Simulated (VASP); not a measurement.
# ZnO (P6_3mc) in VASP: single point with PBEsol

Aim: the single point of ZnO with PBEsol.

All numbers are computed with VASP 6.6.1; they aren't measurements. Logs are shortened: lines on timing, memory, paths and dates and some standing lists are left out, and cuts for length are marked.

## 1. The cell of the first run

The structure is hexagonal, space group P6_3mc (No. 186). Conventional cell: a = 3.231 Å, b = 3.231 Å, c = 5.216 Å, α = 90.00°, β = 90.00°, γ = 120.00°. Within 2.6 Å of Zn (site symmetry 3m) lie 4 O at 1.97 to 1.98 Å. Within 2.6 Å of O (site symmetry 3m) lie 4 Zn at 1.97 to 1.98 Å.

## 2. Single point, PBEsol

The input, INCAR:

```
PREC = Accurate
ENCUT = 600
EDIFF = 1E-6
ISMEAR = 0
SIGMA = 0.02
LREAL = False
LASPH = True
NELM = 120
ALGO = Normal
ISIF = 2
LWAVE = False
LCHARG = False
GGA = PS
NBANDS = 26
GGA_COMPAT = False
```

The input, KPOINTS:

```
regular mesh
0
Gamma
  6 6 4
```

The input, POSCAR:

```
ZnO
1.0
    3.2309096856      0.0000000000      0.0000000000
   -1.6154548428      2.7980498651      0.0000000000
    0.0000000000      0.0000000000      5.2156080647
Zn O
2 2
Direct
    0.3333333333      0.6666666667      0.0015299808
    0.6666666667      0.3333333333      0.5015299808
    0.3333333333      0.6666666667      0.3804700192
    0.6666666667      0.3333333333      0.8804700192
```

Potentials or basis: VASP PAW PBE potentials, release 64 (Zn, O).

Run with:

```sh
> cat potpaw_PBE.64/Zn/POTCAR potpaw_PBE.64/O/POTCAR > POTCAR
> mpirun -np 1 vasp_std > vasp.out
```

OUTCAR:

```text
PREC = Accurate
   ENCUT = 600
   EDIFF = 1E-6
   ISMEAR = 0
   LREAL = False
   LASPH = True
   NELM = 120
   ISIF = 2
   GGA = PS

 ion  position               nearest neighbor table
   1  0.333  0.667  0.002-   4 1.97   4 1.97   4 1.97   3 1.98
   2  0.667  0.333  0.502-   3 1.97   3 1.97   3 1.97   4 1.98
   3  0.333  0.667  0.380-   2 1.97   2 1.97   2 1.97   1 1.98
   4  0.667  0.333  0.880-   1 1.97   1 1.97   1 1.97   2 1.98

  LATTYP: Found a hexagonal cell.
 ALAT       =     3.2309096856
 C/A-ratio  =     1.6142846976

  Lattice vectors:

 A1 = (   3.2309096856,   0.0000000000,   0.0000000000)
 A2 = (  -1.6154548428,   2.7980498651,   0.0000000000)
 A3 = (   0.0000000000,   0.0000000000,   5.2156080647)

Analysis of symmetry for initial positions (statically):
=====================================================================
 Subroutine PRICEL returns:
 Original cell was already a primitive cell.

 Routine SETGRP: Setting up the symmetry group for a
 hexagonal supercell.

 Subroutine GETGRP returns: Found 12 space group operations
 (whereof  6 operations were pure point group operations)
 out of a pool of 24 trial point group operations.

The static configuration has the point symmetry C_3v.
 The point group associated with its full space group is C_6v.

Analysis of symmetry for dynamics (positions and initial velocities):
=====================================================================
 Subroutine PRICEL returns:
 Original cell was already a primitive cell.

 Routine SETGRP: Setting up the symmetry group for a
 hexagonal supercell.

 Subroutine GETGRP returns: Found 12 space group operations
 (whereof  6 operations were pure point group operations)
 out of a pool of 24 trial point group operations.

The dynamic configuration has the point symmetry C_3v.
 The point group associated with its full space group is C_6v.

 Subroutine INISYM returns: Found 12 space group operations
 (whereof  6 operations are pure point group operations),
 and found     1 'primitive' translations

----------------------------------------------------------------------------------------

                                     Primitive cell

  volume of cell :      47.1504

  direct lattice vectors                    reciprocal lattice vectors
     3.230909686  0.000000000  0.000000000     0.309510354  0.178695886  0.000000000
    -1.615454843  2.798049865  0.000000000     0.000000000  0.357391772  0.000000000
     0.000000000  0.000000000  5.215608065     0.000000000  0.000000000  0.191732198

  length of vectors
     3.230909686  3.230909686  5.215608065     0.357391772  0.357391772  0.191732198

  position of ions in fractional coordinates (direct lattice)
     0.333333333  0.666666667  0.001529981
     0.666666667  0.333333333  0.501529981
     0.333333333  0.666666667  0.380470019
     0.666666667  0.333333333  0.880470019

  ion indices of the primitive-cell ions
   primitive index   ion index
                 1           1
                 2           2
                 3           3
                 4           4

----------------------------------------------------------------------------------------

 KPOINTS: regular mesh

Automatic generation of k-mesh.
 Grid dimensions read from file:
 generate k-points for:    6    6    4

 Generating k-lattice:

  Cartesian coordinates                     Fractional coordinates (reciprocal lattice)
     0.051585059  0.029782648  0.000000000     0.166666667  0.000000000  0.000000000
     0.000000000  0.059565295  0.000000000     0.000000000  0.166666667  0.000000000
     0.000000000  0.000000000  0.047933050     0.000000000  0.000000000  0.250000000

  Length of vectors
     0.059565295  0.059565295  0.047933050

  Shift w.r.t. Gamma in fractional coordinates (k-lattice)
     0.000000000  0.000000000  0.000000000

 Subroutine IBZKPT returns following result:
 ===========================================

 Found     21 irreducible k-points:

 Following reciprocal coordinates:
            Coordinates               Weight
  0.000000  0.000000  0.000000      1.000000
  0.166667 -0.000000  0.000000      6.000000
  0.333333  0.000000  0.000000      6.000000
  0.500000 -0.000000  0.000000      3.000000
  0.166667  0.166667  0.000000      6.000000
  0.333333  0.166667  0.000000     12.000000
[... 13 lines left out ...]
  0.333333  0.166667  0.500000     12.000000
  0.333333  0.333333  0.500000      2.000000
   k-points           NKPTS =     21   k-points in BZ     NKDIM =     21   number of bands    NBANDS=     26
   number of dos      NEDOS =    301   number of ions     NIONS =      4
   total plane-waves  NPLWV =  32928
   dimension x,y,z NGX =    28 NGY =   28 NGZ =   42
   dimension x,y,z NGXF=    56 NGYF=   56 NGZF=   84
   ions per type =               2   2
   NGX,Y,Z   is equivalent  to a cutoff of  14.41, 14.41, 13.39 a.u.
   NGXF,Y,Z  is equivalent  to a cutoff of  28.81, 28.81, 26.77 a.u.
 SYSTEM =  unknown system
   PREC   = accura    normal or accurate (medium, high low for compatibility)
   ISTART =      0    job   : 0-new  1-cont  2-samecut
   ICHARG =      2    charge: 1-file 2-atom 10-const
   ISPIN  =      1    spin polarized calculation?
   LNONCOLLINEAR =      F non collinear calculations
   LSORBIT =      F    spin-orbit coupling
   LASPH  =      T    aspherical Exc in radial PAW
   ENCUT  =  600.0 eV  44.10 Ry    6.64 a.u.   6.45  6.45 10.42*2*pi/ulx,y,z
   NELM   =    120;   NELMIN=  2; NELMDL= -5     # of ELM steps
   EDIFF  = 0.1E-05   stopping-criterion for ELM
   LREAL  =      F    real-space projection
   EDIFFG = 0.1E-04   stopping-criterion for IOM
   NSW    =      0    number of steps for IOM
   IBRION =     -1    ionic relax: 0-MD 1-quasi-New 2-CG
   NFREE  =      0    steps in history (QN), initial steepest desc. (CG)
   ISIF   =      2    stress and relaxation
   ISYM   =      2    0-nonsym 1-usesym 2-fastsym
   POTIM  = 0.5000    time-step for ionic-motion
   TEBEG  =    0.0;   TEEND  =   0.0 temperature during run
   PSTRESS=    0.0 pullay stress
   NELECT =      36.0000    total number of electrons
   NUPDOWN=      -1.0000    fix difference up-down
   EMIN   =  10.00;   EMAX   =-10.00  energy-range for DOS
   EFERMI =   0.00;   METHOD = LEGACY
   ISMEAR =     0;   SIGMA  =   0.02  broadening in eV -4-tet -1-fermi 0-gaus
   EFERMI_NEDOS =   21; number of points for ismear=-14 and -15
   IALGO  =     38    algorithm
   IMIX   =      4    mixing-type and parameters
     AMIX     =   0.40;   BMIX     =  1.00
     AMIX_MAG =   1.60;   BMIX_MAG =  1.00
  volume/ion in A,a.u.               =      11.79        79.55
  Fermi-wavevector in a.u.,A,eV,Ry     =   1.496284  2.827566 30.461604  2.238865
  Thomas-Fermi vector in A             =   2.608320
   LORBIT       =      0    0 simple, 1 ext, 2 COOP (PROOUT), +10 PAW based schemes
   GGA     = PS    functional components
   LHFCALC =     F    Hartree Fock is set to
   AEXX    =    0.0000 exact exchange contribution
   IVDW    =     0    specifies the selected vdW correction
   LEPSILON=     F    determine dielectric tensor
   LRPA    =     F    only Hartree local field effects (RPA)
 non-spin polarized calculation
 Gauss-broadening in eV      SIGMA  =   0.02
  energy-cutoff  :      600.00
  volume of cell :       47.15
 maximum number of plane-waves:      1592
 NGX is ok and might be reduce to    28

 number of electron      36.0000003 magnetization

 Free energy of the ion-electron system (eV)
  ---------------------------------------------------
  ext. energy  EPLUGINS =         0.00000000
  ---------------------------------------------------
  free energy    TOTEN  =       -19.41188316 eV

  energy without entropy =      -19.41188316  energy(sigma->0) =      -19.41188316

 E-fermi :   1.2303     XC(G=0): -11.2362

 val. band max:        1.1419726231   @ k =   0.0000   0.0000   0.0000
 cond. band min:       1.8292360539   @ k =   0.0000   0.0000   0.0000
 fundamental gap:      0.6872634308
 Fermi energy:         1.2302786132

 k-point     1 :       0.0000    0.0000    0.0000
  band No.  band energies     occupation
      1     -16.9824      2.00000
      2     -16.2280      2.00000
      3      -4.6635      2.00000
      4      -4.6237      2.00000
      5      -4.6237      2.00000
      6      -4.5808      2.00000
[... 18 lines left out ...]
     25      15.2550      0.00000
     26      15.2550      0.00000

 k-point     2 :       0.1667   -0.0000    0.0000
  band No.  band energies     occupation
      1     -16.8289      2.00000
      2     -16.1616      2.00000
      3      -4.7949      2.00000
      4      -4.5408      2.00000
      5      -4.5223      2.00000
      6      -4.4725      2.00000
[... 18 lines left out ...]
     25      15.1114      0.00000
     26      15.4465      0.00000

 k-point     3 :       0.3333    0.0000    0.0000
  band No.  band energies     occupation
      1     -16.4829      2.00000
      2     -16.0502      2.00000
      3      -4.9733      2.00000
      4      -4.6020      2.00000
      5      -4.4073      2.00000
      6      -4.2200      2.00000
[... 18 lines left out ...]
     25      14.4803      0.00000
     26      15.1905      0.00000

 k-point     4 :       0.5000   -0.0000    0.0000
  band No.  band energies     occupation
      1     -16.2628      2.00000
      2     -16.0320      2.00000
      3      -4.8892      2.00000
      4      -4.7267      2.00000
      5      -4.3640      2.00000
      6      -4.0021      2.00000
[... 18 lines left out ...]
     25      14.2491      0.00000
     26      15.3510      0.00000
[... 409 lines left out ...]
      1     -16.3239      2.00000
      2     -16.3239      2.00000
      3      -5.0064      2.00000
      4      -5.0064      2.00000
      5      -4.4047      2.00000
      6      -4.4047      2.00000
[... 18 lines left out ...]
     25      14.5158      0.00000
     26      14.5158      0.00000

 k-point    20 :       0.3333    0.1667    0.5000
  band No.  band energies     occupation
      1     -16.1403      2.00000
      2     -16.1403      2.00000
      3      -4.9492      2.00000
      4      -4.9492      2.00000
      5      -4.2821      2.00000
      6      -4.2821      2.00000
[... 18 lines left out ...]
     25      15.2584      0.00000
     26      15.2584      0.00000

 k-point    21 :       0.3333    0.3333    0.5000
  band No.  band energies     occupation
      1     -16.0799      2.00000
      2     -16.0799      2.00000
      3      -4.6857      2.00000
      4      -4.6857      2.00000
      5      -4.4398      2.00000
      6      -4.4398      2.00000
[... 18 lines left out ...]
     25      16.6668      0.00000
     26      16.6669      0.00000

------------------------ aborting loop because EDIFF is reached ----------------------------------------

  FORCE on cell =-STRESS in cart. coord.  units (eV):
  Direction    XX          YY          ZZ          XY          YZ          ZX
  --------------------------------------------------------------------------------------
  -------------------------------------------------------------------------------------
  Total        0.1190954      0.1190954      0.1136731      0.0000000     -0.0000000      0.0000000
  in kB        4.0468801      4.0468801      3.8626312      0.0000000     -0.0000000      0.0000000
  external PRESSURE =       3.9854638 kB  Pullay stress =       0.0000000 kB

 VOLUME and BASIS-vectors are now :
 -----------------------------------------------------------------------------
  energy-cutoff  :      600.00
  volume of cell :       47.15
      direct lattice vectors                 reciprocal lattice vectors
     3.230909686  0.000000000  0.000000000     0.309510354  0.178695886  0.000000000
    -1.615454843  2.798049865  0.000000000     0.000000000  0.357391772  0.000000000
     0.000000000  0.000000000  5.215608065     0.000000000  0.000000000  0.191732198

 POSITION                                       TOTAL-FORCE (eV/Angst)
 -----------------------------------------------------------------------------------
     -0.00000      1.86537      0.00798        -0.000000      0.000000      0.000323
      1.61545      0.93268      2.61578         0.000000     -0.000000      0.000323
     -0.00000      1.86537      1.98438        -0.000000      0.000000     -0.000323
      1.61545      0.93268      4.59219         0.000000     -0.000000     -0.000323
 -----------------------------------------------------------------------------------
    total drift:                               -0.000000      0.000000     -0.002019

  FREE ENERGIE OF THE ION-ELECTRON SYSTEM (eV)
  ---------------------------------------------------
  free  energy   TOTEN  =       -19.4118831616 eV

  energy  without entropy=      -19.4118831616  energy(sigma->0) =      -19.41188316
```

Wall time 23 s (1 thread of AMD EPYC 7R13 (Zen 3), shared host); peak memory 0.15 GiB.

Results:

| Property | Result |
| --- | --- |
| Free energy | -19.4119 eV |
| Pressure | 0.4 GPa |
| Band gap on the k mesh | 0.69 eV |

Levels at points of the mesh, in eV from the valence-band top:
| k point | band 16 | band 17 | band 18 | band 19 | band 20 | band 21 |
| --- | --- | --- | --- | --- | --- | --- |
| (0.00, 0.00, 0.00) | -0.09 | 0.00 | 0.00 | 0.69 | 5.15 | 8.10 |
| (0.50, 0.00, 0.00) | -2.32 | -1.33 | -0.86 | 5.72 | 6.72 | 7.43 |
| (0.00, 0.00, 0.50) | -0.40 | -0.40 | -0.40 | 3.38 | 3.38 | 9.95 |
| (0.50, 0.00, 0.50) | -1.54 | -1.41 | -1.41 | 5.57 | 5.57 | 8.40 |

Caveat: semilocal functionals underestimate gaps, and a narrow one can read as zero; the PAW data sets were made with another functional, which shifts forces and pressure a little.
